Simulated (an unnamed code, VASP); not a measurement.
SiNi: VASP beside the unnamed code

```
CELL_PARAMETERS angstrom
5.17310 0.00000 0.00000
0.00000 3.33810 0.00000
0.00000 0.00000 5.60490
ATOMIC_POSITIONS crystal
Ni 0.99221 0.75000 0.81248
Ni 0.50779 0.25000 0.31248
Ni 0.49221 0.75000 0.68752
Ni 0.00779 0.25000 0.18752
Si 0.67872 0.25000 0.91750
Si 0.82128 0.75000 0.41750
Si 0.17872 0.25000 0.58250
Si 0.32128 0.75000 0.08250
```

Alike in both runs: functional r2SCAN; k mesh 5 × 8 × 5; occupations fermi-dirac, width 0.05 eV; collinear spin.

|  | VASP | unnamed code |
| --- | --- | --- |
| version | VASP 6.6.1 | unnamed code |
| potentials or method | VASP PAW PBE potentials, release 64 (Ni, Si) | unnamed-code PAW |
| plane-wave cutoff (eV) | 520 | 500 |
| valence electrons in the cell | 56 | 88 |
| task | single point | band structure |

```csv
,VASP,unnamed code,unnamed code less VASP
gap on the k mesh at the Fermi level (eV),none,none,-
pressure (GPa),-3.2,-3.2,-0.01
"traceless stress, the component that is largest in VASP (GPa)",-2.22,-2.26,-0.047
rms of the force components (eV/Å),0.059,0.060,+0.0019
net moment per atom (μB),0.00,0.00,0.000
```

VASP's potentials were made for PBE, not for r2SCAN. Atom by atom the forces differ by 0.004 eV/Å (rms over components). A gap of «none» marks a metal or a gap that the smearing closes. VASP's potentials hold 56 valence electrons a cell and the unnamed code's 88, so a difference there can come from the potentials and not from the codes.

Noted on the unnamed code's run: the magnetic or orbital state may not be the lowest.

Run times:

|  | VASP | unnamed code |
| --- | --- | --- |
| wall time | not given | 110 s |
| run on | 1 core | 4 threads |
| processor | virtual AMD Turin | AMD EPYC (Zen 3) |
| launch command | `mpirun -np 1 vasp_std > vasp.out` | `dft run input.yaml --threads 4 --pin off --max-ram 11264MiB --backend cpu --events-out ev --progress --plain --runs-dir out` |

Each run was timed once on a host shared with other jobs, which can slow it. A run may also have computed things that aren't shown. The unnamed code was a development build.
